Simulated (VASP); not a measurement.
The system is Al2P3.

```
Al P
1.0
     1.72850    0.99795    8.01247
    -1.72850    0.99795    8.01247
     0.00000   -1.99590    8.01247
Al P
2 3
Direct
  0.40000 0.40000 0.40000
  0.60000 0.60000 0.60000
  0.00000 0.00000 0.00000
  0.20950 0.20950 0.20950
  0.79050 0.79050 0.79050
```

- Program: VASP 6.6.1
- Task: relaxation of cell and atoms
- Functional: PBE
- Potentials or basis: VASP PAW PBE potentials, release 64 (Al, P)
- Cutoff: 500 eV
- k mesh: 6 × 6 × 6
- Occupations: gaussian, width 0.1 eV
- Spin: no spin polarisation

At the start: pressure 1.8 GPa; volume 16.59 Å³/atom.

Task: How do energy, volume and symmetry change on relaxing?

Result: Over 15 steps the energy falls by 148.2 meV/atom and the volume is 16.45 Å³/atom (-0.8 %); space group R-3m (No. 166, to 0.1 Å) before and after.

The path:
```
step  energy change (eV)  largest force (eV/Å)  pressure (GPa)  volume (Å³)
   1              0.0000                1.1345            1.77        82.93
   2             -0.1875                0.9352           -1.96        85.11
   3             -0.3867                0.8628           -6.22        88.59
   4             -0.1584                0.2163          -10.08        95.20
   5             -0.4030                0.7645           -7.38        90.03
   6             -0.4990                0.6677           -6.63        88.96
   7             -0.6220                0.1998           -3.65        85.69
   8             -0.6708                0.1767           -2.32        84.32
   9             -0.7216                0.1136            0.66        81.54
  10             -0.7233                0.1041            1.43        80.89
  11             -0.7341                0.0825            0.93        81.26
  12             -0.7404                0.0484            0.00        81.95
  13             -0.7407                0.0534            0.15        81.84
  14             -0.7410                0.0441            0.07        81.94
  15             -0.7411                0.0152           -0.20        82.24
```

Final structure:
```
Al P
1.0
     1.79589    1.03686    7.36055
    -1.79589    1.03686    7.36055
     0.00000   -2.07372    7.36055
Al P
2 3
Direct
  0.39672 0.39672 0.39672
  0.60328 0.60328 0.60328
  0.00000 0.00000 0.00000
  0.19634 0.19634 0.19634
  0.80366 0.80366 0.80366
```

Caveat: an odd number of electrons without spin polarisation forces a metal; a magnetic or distorted state may lie lower.

The PBE cell relaxation behind this (5 atoms in its input) took 21 min on one MPI rank of Intel Xeon (Emerald Rapids). The command was `mpirun -np 1 vasp_std > vasp.out`. The host was shared, so the time is rough.
